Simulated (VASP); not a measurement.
# InAs (R3m) in VASP: notebook

InAs is run at these levels: r2SCAN; tasks: single point.

All numbers are computed with VASP 6.6.1; they aren't measurements. Logs are shortened: lines on timing, memory, paths and dates and some standing lists are left out, and cuts for length are marked.

### Step 1. The cell of the first run

Symmetry: R3m, No. 160, trigonal system. The conventional cell has a = 4.190 Å, b = 4.190 Å, c = 10.774 Å, α = 90.00°, β = 90.00°, γ = 120.00°. In (site symmetry 3m) has 4 As at 2.60 to 2.63 Å within 3.4 Å. As (site symmetry 3m) has 4 In at 2.60 to 2.63 Å within 3.4 Å.

### Step 2. Single point, r2SCAN, non-collinear spin, zero start, spin-orbit coupling (epitaxial 111 strain -3.0%)

The input, POSCAR:

```
InAs
1.0
    0.0980939371      3.0610466959      3.0610466959
    3.0610466959      0.0980939371      3.0610466959
    3.0610466959      3.0610466959      0.0980939371
In As
1 1
Direct
    0.0027203211      0.0027203211      0.0027203211
    0.2472796789      0.2472796789      0.2472796789
```

The input, INCAR.step1:

```
PREC     = Accurate       # precision mode
ENCUT    = 520            # plane-wave cutoff, eV
ISMEAR   = -1             # smearing method
SIGMA    = 0.02           # smearing width, eV
LREAL    = F              # projectors in reciprocal space
LASPH    = T              # aspherical terms in the spheres
NELM     = 150            # most SCF steps
MAGMOM   = 0 0 0 0 0 0    # initial moments
LSORBIT  = T              # spin-orbit coupling
GGA_COMPAT= F            
NBANDS   = 30             # bands
GGA      = PE             # functional
ALGO     = Normal         # electronic algorithm
EDIFF    = 1E-4           # SCF threshold, eV
LWAVE    = T              # write WAVECAR
LCHARG   = F              # write CHGCAR
```

The input, INCAR.step2:

```
PREC     = Accurate       # precision mode
ENCUT    = 520            # plane-wave cutoff, eV
EDIFF    = 1E-6           # SCF threshold, eV
ISMEAR   = -1             # smearing method
SIGMA    = 0.02           # smearing width, eV
LREAL    = F              # projectors in reciprocal space
LASPH    = T              # aspherical terms in the spheres
NELM     = 150            # most SCF steps
ALGO     = Normal         # electronic algorithm
ISIF     = 2              # what is computed and relaxed
LWAVE    = F              # write WAVECAR
LCHARG   = T              # write CHGCAR
MAGMOM   = 0 0 0 0 0 0    # initial moments
LORBIT   = 11             # projections on sites
LSORBIT  = T              # spin-orbit coupling
GGA_COMPAT= F            
LORBMOM  = T            
METAGGA  = R2SCAN         # meta-GGA
LMIXTAU  = T            
LVHAR    = T            
NBANDS   = 30             # bands
ISTART   = 1
```

The input, KPOINTS:

```
regular mesh
0
Gamma
  8 8 8
```

Potentials or basis: VASP PAW PBE potentials, release 64 (In_d, As).

Command:

```sh
$ cat potpaw_PBE.64/In_d/POTCAR potpaw_PBE.64/As/POTCAR > POTCAR
$ cp INCAR.step1 INCAR
$ mpirun -np 1 vasp_ncl > vasp.out
$ cp INCAR.step2 INCAR
$ mpirun -np 1 vasp_ncl > vasp.out
```

OUTCAR:

```text
PREC = Accurate
   ENCUT = 520
   EDIFF = 1E-6
   ISMEAR = -1
   LREAL = F
   LASPH = T
   NELM = 150
   ISIF = 2
   LORBIT = 11
   LSORBIT = T
   METAGGA = R2SCAN
   ISTART = 1

 ion  position               nearest neighbor table
   1  0.003  0.003  0.003-   2 2.60   2 2.60   2 2.60   2 2.63
   2  0.247  0.247  0.247-   1 2.60   1 2.60   1 2.60   1 2.63

  LATTYP: Found a trigonal (rhomboedric) cell.
 ALAT       =     4.3300850072
 COS(alpha) =     0.5317728317

  Lattice vectors:

 A1 = (   0.0980939371,   3.0610466959,   3.0610466959)
 A2 = (   3.0610466959,   0.0980939371,   3.0610466959)
 A3 = (   3.0610466959,   3.0610466959,   0.0980939371)

Analysis of symmetry for initial positions (statically):
=====================================================================
 Subroutine PRICEL returns:
 Original cell was already a primitive cell.

 Routine SETGRP: Setting up the symmetry group for a
 trigonal (rhombohedral) supercell.

 Subroutine GETGRP returns: Found  6 space group operations
 (whereof  6 operations were pure point group operations)
 out of a pool of 12 trial point group operations.

The static configuration has the point symmetry C_3v.

Analysis of symmetry for dynamics (positions and initial velocities):
=====================================================================
 Subroutine PRICEL returns:
 Original cell was already a primitive cell.

 Routine SETGRP: Setting up the symmetry group for a
 trigonal (rhombohedral) supercell.

 Subroutine GETGRP returns: Found  6 space group operations
 (whereof  6 operations were pure point group operations)
 out of a pool of 12 trial point group operations.

The dynamic configuration has the point symmetry C_3v.

Analysis of structural, dynamic, and magnetic symmetry:
=====================================================================
 Subroutine PRICEL returns:
 Original cell was already a primitive cell.

 Routine SETGRP: Setting up the symmetry group for a
 trigonal (rhombohedral) supercell.

 Subroutine GETGRP returns: Found  6 space group operations
 (whereof  6 operations were pure point group operations)
 out of a pool of 12 trial point group operations.

The overall configuration has the point symmetry C_3v.

 Subroutine INISYM returns: Found  6 space group operations
 (whereof  6 operations are pure point group operations),
 and found     1 'primitive' translations

----------------------------------------------------------------------------------------

                                     Primitive cell

  volume of cell :      54.6076

  direct lattice vectors                    reciprocal lattice vectors
     0.098093937  3.061046696  3.061046696    -0.171411821  0.166089342  0.166089342
     3.061046696  0.098093937  3.061046696     0.166089342 -0.171411821  0.166089342
     3.061046696  3.061046696  0.098093937     0.166089342  0.166089342 -0.171411821

  length of vectors
     4.330085007  4.330085007  4.330085007     0.290780589  0.290780589  0.290780589

  position of ions in fractional coordinates (direct lattice)
     0.002720321  0.002720321  0.002720321
     0.247279679  0.247279679  0.247279679

  ion indices of the primitive-cell ions
   primitive index   ion index
                 1           1
                 2           2

----------------------------------------------------------------------------------------

 KPOINTS: regular mesh

Automatic generation of k-mesh.
 Grid dimensions read from file:
 generate k-points for:    8    8    8

 Generating k-lattice:

  Cartesian coordinates                     Fractional coordinates (reciprocal lattice)
    -0.021426478  0.020761168  0.020761168     0.125000000  0.000000000  0.000000000
[... 95 lines left out ...]
 number of electron      18.0000000 magnetization       0.0000000     -0.0000000      0.0000000

 number of electron      18.0000000 magnetization      -0.0000000     -0.0000000     -0.0000000

 number of electron      18.0000000 magnetization       0.0000000     -0.0000000     -0.0000000

 Free energy of the ion-electron system (eV)
  ---------------------------------------------------
  ext. energy  EPLUGINS =         0.00000000
  ---------------------------------------------------
  free energy    TOTEN  =       -38.06341736 eV

  energy without entropy =      -38.06332155  energy(sigma->0) =      -38.06336946

 E-fermi :   4.6566     XC(G=0):  -9.7154

 val. band max:        4.6397352885   @ k =   0.0000   0.0000   0.0000
 cond. band min:       4.6733809529   @ k =   0.0000   0.0000   0.0000
 fundamental gap:      0.0336456644
 Fermi energy:         4.6565694103

 k-point     1 :       0.0000    0.0000    0.0000
  band No.  band energies     occupation
      1     -10.9291      1.00000
      2     -10.9291      1.00000
      3     -10.9275      1.00000
      4     -10.9275      1.00000
      5     -10.1415      1.00000
      6     -10.1415      1.00000
[... 781 lines left out ...]
     29      15.7392      0.00000
     30      15.7620      0.00000

 [... further k-points ...]

------------------------ aborting loop because EDIFF is reached ----------------------------------------

  FORCE on cell =-STRESS in cart. coord.  units (eV):
  Direction    XX          YY          ZZ          XY          YZ          ZX
  --------------------------------------------------------------------------------------
  -------------------------------------------------------------------------------------
  Total        0.9091745      0.9091745      0.9091745     -0.4575546     -0.4575546     -0.4575546
  in kB       26.6750306     26.6750306     26.6750306    -13.4245778    -13.4245778    -13.4245778
  external PRESSURE =      26.6750306 kB  Pullay stress =       0.0000000 kB

 VOLUME and BASIS-vectors are now :
 -----------------------------------------------------------------------------
  energy-cutoff  :      520.00
  volume of cell :       54.61
      direct lattice vectors                 reciprocal lattice vectors
     0.098093937  3.061046696  3.061046696    -0.171411821  0.166089342  0.166089342
     3.061046696  0.098093937  3.061046696     0.166089342 -0.171411821  0.166089342
     3.061046696  3.061046696  0.098093937     0.166089342  0.166089342 -0.171411821

 POSITION                                       TOTAL-FORCE (eV/Angst)
 -----------------------------------------------------------------------------------
      0.01692      0.01692      0.01692         0.000329      0.000329      0.000329
      1.53813      1.53813      1.53813        -0.000329     -0.000329     -0.000329
 -----------------------------------------------------------------------------------
    total drift:                               -0.000013     -0.000013     -0.000013

  FREE ENERGIE OF THE ION-ELECTRON SYSTEM (eV)
  ---------------------------------------------------
  free  energy   TOTEN  =       -38.0634173632 eV

  energy  without entropy=      -38.0633215511  energy(sigma->0) =      -38.06336946

 orbital moment (x)

 # of ion     p       d       tot
 ----------------------------------------
  1         0.000  -0.000   0.000
  2         0.000   0.000   0.000
 ----------------------------------------
            0.000  -0.000   0.000

 orbital moment (y)

 # of ion     p       d       tot
 ----------------------------------------
  1        -0.000   0.000  -0.000
  2        -0.000  -0.000  -0.000
 ----------------------------------------
           -0.000   0.000  -0.000

 orbital moment (z)

 # of ion     p       d       tot
 ----------------------------------------
  1         0.000   0.000   0.000
  2         0.000   0.000   0.000
 ----------------------------------------
            0.000   0.000   0.000

 Spin-Orbit-Coupling matrix elements

 Ion:    1  E_soc:     -0.0691786
 l=   1
     0.0000000    -0.0052802    -0.0052802
    -0.0052802     0.0000000    -0.0052802
    -0.0052802    -0.0052802     0.0000000
 l=   2
     0.0000000    -0.0012691     0.0000000    -0.0012691    -0.0049805
    -0.0012691     0.0000000    -0.0037354    -0.0012691    -0.0012451
     0.0000000    -0.0037354     0.0000000    -0.0037354     0.0000000
    -0.0012691    -0.0012691    -0.0037354     0.0000000    -0.0012451
    -0.0049805    -0.0012451     0.0000000    -0.0012451     0.0000000
 l=   3
     0.0000000     0.0000000     0.0000000     0.0000000     0.0000000     0.0000000     0.0000000
     0.0000000     0.0000000     0.0000000     0.0000000     0.0000000     0.0000000     0.0000000
     0.0000000     0.0000000     0.0000000     0.0000000     0.0000000     0.0000000     0.0000000
     0.0000000     0.0000000     0.0000000     0.0000000     0.0000000     0.0000000     0.0000000
     0.0000000     0.0000000     0.0000000     0.0000000     0.0000000     0.0000000     0.0000000
     0.0000000     0.0000000     0.0000000     0.0000000     0.0000000     0.0000000     0.0000000
     0.0000000     0.0000000     0.0000000     0.0000000     0.0000000     0.0000000     0.0000000

 Ion:    2  E_soc:     -0.0246118
 l=   1
     0.0000000    -0.0040996    -0.0040996
    -0.0040996     0.0000000    -0.0040996
    -0.0040996    -0.0040996     0.0000000
 l=   2
     0.0000000    -0.0000012     0.0000000    -0.0000012    -0.0000012
    -0.0000012     0.0000000    -0.0000009    -0.0000012    -0.0000003
     0.0000000    -0.0000009     0.0000000    -0.0000009     0.0000000
    -0.0000012    -0.0000012    -0.0000009     0.0000000    -0.0000003
    -0.0000012    -0.0000003     0.0000000    -0.0000003     0.0000000
 l=   3
     0.0000000     0.0000000     0.0000000     0.0000000     0.0000000     0.0000000     0.0000000
     0.0000000     0.0000000     0.0000000     0.0000000     0.0000000     0.0000000     0.0000000
     0.0000000     0.0000000     0.0000000     0.0000000     0.0000000     0.0000000     0.0000000
     0.0000000     0.0000000     0.0000000     0.0000000     0.0000000     0.0000000     0.0000000
     0.0000000     0.0000000     0.0000000     0.0000000     0.0000000     0.0000000     0.0000000
     0.0000000     0.0000000     0.0000000     0.0000000     0.0000000     0.0000000     0.0000000
     0.0000000     0.0000000     0.0000000     0.0000000     0.0000000     0.0000000     0.0000000

 total charge

# of ion       s       p       d       tot
------------------------------------------
    1        0.835   0.775   9.894  11.504
    2        1.212   1.627   0.023   2.862
--------------------------------------------------
tot          2.046   2.402   9.917  14.365

 magnetization (x)

# of ion       s       p       d       tot
------------------------------------------
    1        0.000  -0.000   0.000  -0.000
    2        0.000  -0.000   0.000   0.000
--------------------------------------------------
tot          0.000  -0.000   0.000  -0.000

 magnetization (y)

# of ion       s       p       d       tot
------------------------------------------
    1        0.000   0.000  -0.000   0.000
    2       -0.000   0.000   0.000   0.000
--------------------------------------------------
tot         -0.000   0.000  -0.000   0.000

 magnetization (z)

# of ion       s       p       d       tot
------------------------------------------
    1        0.000   0.000   0.000   0.000
    2        0.000  -0.000   0.000  -0.000
--------------------------------------------------
tot          0.000  -0.000   0.000  -0.000
```

Run time: 19 min. Hardware: 1 thread of Intel Xeon Platinum 8488C (Sapphire Rapids), shared host; peak memory 0.56 GiB.

Results:

```
Free energy                                           : -38.0634 eV
Pressure                                              : 2.7 GPa
Net moment                                            : 0.00 μB per cell
Valence electrons inside the program's atomic spheres : In 11.50; As 2.86
```

Moments on the atoms (μB; x, y, z):
```
In  0.00 0.00 0.00
As  0.00 0.00 0.00
```

Caveat: the cell differs from its parent crystal (epitaxial 111 strain -3.0%); the PAW data sets were made with another functional, which shifts forces and pressure a little.

### Step 3. Single point, r2SCAN (epitaxial 111 strain -1.0%)

The input, POSCAR:

```
InAs
1.0
    0.0314974636      3.0555420319      3.0555420319
    3.0555420319      0.0314974636      3.0555420319
    3.0555420319      3.0555420319      0.0314974636
In As
1 1
Direct
    0.0008427780      0.0008427780      0.0008427780
    0.2491572220      0.2491572220      0.2491572220
```

The input, INCAR.step1:

```
  ALGO = Normal
  EDIFF = 1E-5
  ENCUT = 560
  GGA = PE
  GGA_COMPAT = False
  ISMEAR = -1
  LASPH = True
  LCHARG = False
  LREAL = False
  LWAVE = True
  NBANDS = 21
  NELM = 120
  PREC = Accurate
  SIGMA = 0.02
```

The input, INCAR.step2:

```
  ALGO = Normal
  EDIFF = 1E-6
  ENCUT = 560
  GGA_COMPAT = False
  ISIF = 2
  ISMEAR = -1
  ISTART = 1
  LASPH = True
  LCHARG = False
  LMIXTAU = True
  LREAL = False
  LWAVE = False
  METAGGA = R2SCAN
  NBANDS = 21
  NELM = 120
  PREC = Accurate
  SIGMA = 0.02
```

The input, KPOINTS:

```
k-points
0
Gamma
  8 8 8
```

Potentials or basis: VASP PAW PBE potentials, release 64 (In_d, As_d).

Command:

```sh
$ cat potpaw_PBE.64/In_d/POTCAR potpaw_PBE.64/As_d/POTCAR > POTCAR
$ cp INCAR.step1 INCAR
$ mpirun -np 1 vasp_std > vasp.out
$ cp INCAR.step2 INCAR
$ mpirun -np 1 vasp_std > vasp.out
```

Wall time 3.6 min (1 thread of Intel Xeon Platinum 8375C at 2.90GHz (Ice Lake), shared host); peak memory 0.27 GiB.

The run converged. Its results:

- Free energy: -38.0833 eV
- Pressure: 0.9 GPa
- Band gap on the k mesh: 0.12 eV

Stress tensor (GPa, compression positive):
```
 0.85 -0.41 -0.41
-0.41  0.85 -0.41
-0.41 -0.41  0.85
```

Levels at points of the mesh, in eV from the valence-band top:
```tsv
k point	band 12	band 13	band 14	band 15	band 16	band 17
(0.00, 0.00, 0.00)	-0.11	0.00	0.00	0.12	4.14	4.28
(0.50, 0.00, 0.00)	-5.82	-1.08	-1.01	1.20	4.97	4.99
(0.50, 0.50, 0.00)	-5.90	-2.43	-2.32	1.80	2.33	9.59
(0.50, 0.50, 0.50)	-5.87	-0.96	-0.96	1.38	5.08	5.08
```

Caveat: the cell differs from its parent crystal (epitaxial 111 strain -1.0%); semilocal functionals underestimate gaps, and a narrow one can read as zero; the PAW data sets were made with another functional, which shifts forces and pressure a little; spin-orbit coupling is left out, which moves the levels of the heavy elements.

### Step 4. Single point, r2SCAN, non-collinear spin, zero start, spin-orbit coupling (epitaxial 111 strain +3.0%)

The input, POSCAR:

```
InAs
1.0
   -0.0961747055      3.0500534818      3.0500534818
    3.0500534818     -0.0961747055      3.0500534818
    3.0500534818      3.0500534818     -0.0961747055
In As
1 1
Direct
   -0.0025179149     -0.0025179149     -0.0025179149
    0.2525179149      0.2525179149      0.2525179149
```

The input, INCAR.step1:

```
SYSTEM = InAs
ALGO     = Normal         ! electronic algorithm
EDIFF    = 1E-4           ! SCF threshold, eV
ENCUT    = 520            ! plane-wave cutoff, eV
GGA      = PE             ! functional
GGA_COMPAT= .FALSE.      
ISMEAR   = -1             ! smearing method
LASPH    = .TRUE.         ! aspherical terms in the spheres
LCHARG   = .FALSE.        ! write CHGCAR
LREAL    = .FALSE.        ! projectors in reciprocal space
LSORBIT  = .TRUE.         ! spin-orbit coupling
LWAVE    = .TRUE.         ! write WAVECAR
MAGMOM   = 0 0 0 0 0 0    ! initial moments
NBANDS   = 30             ! bands
NELM     = 150            ! most SCF steps
PREC     = Accurate       ! precision mode
SIGMA    = 0.02           ! smearing width, eV
```

The input, INCAR.step2:

```
SYSTEM = InAs
ALGO     = Normal         ! electronic algorithm
EDIFF    = 1E-6           ! SCF threshold, eV
ENCUT    = 520            ! plane-wave cutoff, eV
GGA_COMPAT= .FALSE.      
ISIF     = 2              ! what is computed and relaxed
ISMEAR   = -1             ! smearing method
ISTART   = 1            
LASPH    = .TRUE.         ! aspherical terms in the spheres
LCHARG   = .TRUE.         ! write CHGCAR
LMIXTAU  = .TRUE.       
LORBIT   = 11             ! projections on sites
LORBMOM  = .TRUE.       
LREAL    = .FALSE.        ! projectors in reciprocal space
LSORBIT  = .TRUE.         ! spin-orbit coupling
LVHAR    = .TRUE.       
LWAVE    = .FALSE.        ! write WAVECAR
MAGMOM   = 0 0 0 0 0 0    ! initial moments
METAGGA  = R2SCAN         ! meta-GGA
NBANDS   = 30             ! bands
NELM     = 150            ! most SCF steps
PREC     = Accurate       ! precision mode
SIGMA    = 0.02           ! smearing width, eV
```

The input, KPOINTS:

```
k-points
0
G
  8 8 8
  0 0 0
```

Potentials or basis: VASP PAW PBE potentials, release 64 (In_d, As).

Command:

```sh
$ cat potpaw_PBE.64/In_d/POTCAR potpaw_PBE.64/As/POTCAR > POTCAR
$ cp INCAR.step1 INCAR
$ mpirun -np 1 vasp_ncl > vasp.out
$ cp INCAR.step2 INCAR
$ mpirun -np 1 vasp_ncl > vasp.out
```

Run time: 35 min. Hardware: 1 thread of Intel Xeon 8259CL, shared host; peak memory 0.58 GiB.

It converged, with:

```yaml
Free_energy: -38.0693 eV
Pressure: -2.2 GPa
Largest_force: 0.011 eV/Å
Net_moment: 0.00 μB per cell
Valence_electrons_inside_the_program's_atomic_spheres: In 11.41; As 2.80
```

Forces in eV/Å, atoms in the order of the input:
```
In   0.006  0.006  0.006
As  -0.006 -0.006 -0.006
```

Stress tensor (GPa, compression positive):
```
-2.19  1.08  1.08
 1.08 -2.19  1.08
 1.08  1.08 -2.19
```

Moments on the atoms (μB; x, y, z):
```
In  0.00 0.00 0.00
As  0.00 0.00 0.00
```

Caveat: the cell differs from its parent crystal (epitaxial 111 strain +3.0%); the PAW data sets were made with another functional, which shifts forces and pressure a little.

### Step 5. Summary

| potentials or basis | spin | cell | cutoff (eV) | pressure (GPa) | moment (μB) |
| --- | --- | --- | --- | --- | --- |
| VASP PAW PBE potentials, release 64 (In_d, As) | non-collinear, zero start, SOC | a = 4.330 Å, angles 57.9°, 2 atoms, epitaxial 111 strain -3.0% | 520 | 2.7 | 0.00 |
| VASP PAW PBE potentials, release 64 (In_d, As_d) | off | a = 4.321 Å, angles 59.3°, 2 atoms, epitaxial 111 strain -1.0% | 560 | 0.9 | - |
| VASP PAW PBE potentials, release 64 (In_d, As) | non-collinear, zero start, SOC | a = 4.314 Å, angles 62.1°, 2 atoms, epitaxial 111 strain +3.0% | 520 | -2.2 | 0.00 |

Alike in all rows: task single point; level r2SCAN; k mesh 8 × 8 × 8; smearing fermi-dirac 0.02 eV.

Caveats: the PAW data sets were made with another functional, which shifts forces and pressure a little; semilocal functionals underestimate gaps, and a narrow one can read as zero (at least some runs); spin-orbit coupling is left out, which moves the levels of the heavy elements (at least some runs).

Absolute energies hang on the potentials; compare differences alone.
